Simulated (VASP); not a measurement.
Input of a VASP 6.6.1 run:

INCAR

```
PREC = Accurate
ENCUT = 500
EDIFF = 1E-6
ISMEAR = 0
SIGMA = 0.01
LREAL = F
LASPH = T
NELM = 120
ALGO = Normal
ISIF = 2
LWAVE = F
LCHARG = F
GGA = PE
NBANDS = 17
GGA_COMPAT = F
```

The input KPOINTS:

```
regular mesh
0
Gamma
  4 4 4
```

POSCAR

```
TePb
1.0
    0.0000000000      3.2024801118      3.2743847686
    3.2024801118      0.0000000000      3.2743847686
    3.2024801118      3.2024801118      0.0000000000
Pb Te
1 1
Direct
    0.0000000000      0.0000000000      0.0000000000
    0.5000000000      0.5000000000      0.5000000000
```

Potentials or basis: VASP PAW PBE potentials, release 64 (Pb_d, Te).

Launch:

```sh
$ cat potpaw_PBE.64/Pb_d/POTCAR potpaw_PBE.64/Te/POTCAR > POTCAR
$ mpirun -np 1 vasp_std > vasp.out
```

Question: What does it give for the pressure?

Answer: 2.4 GPa.

Question: Estimate the band gap on the k mesh.

Answer: 0.70 eV.

Stress tensor (GPa, compression positive):
```
3.34 0.00 0.00
0.00 3.34 0.00
0.00 0.00 0.44
```

Caveat: the k points lie up to 0.42 Å⁻¹ apart; the cell differs from its parent crystal (epitaxial xy strain -2.0%); the structure was generated, so it needn't be the stable form of TePb; spin-orbit coupling is left out, which moves the levels of the heavy elements. A k mesh can miss the band edges.

Cost: the PBE single point behind this (2 atoms in its input) took 14 s of wall time on one MPI rank of Intel Xeon 8259CL. The host was shared, so the time is rough.
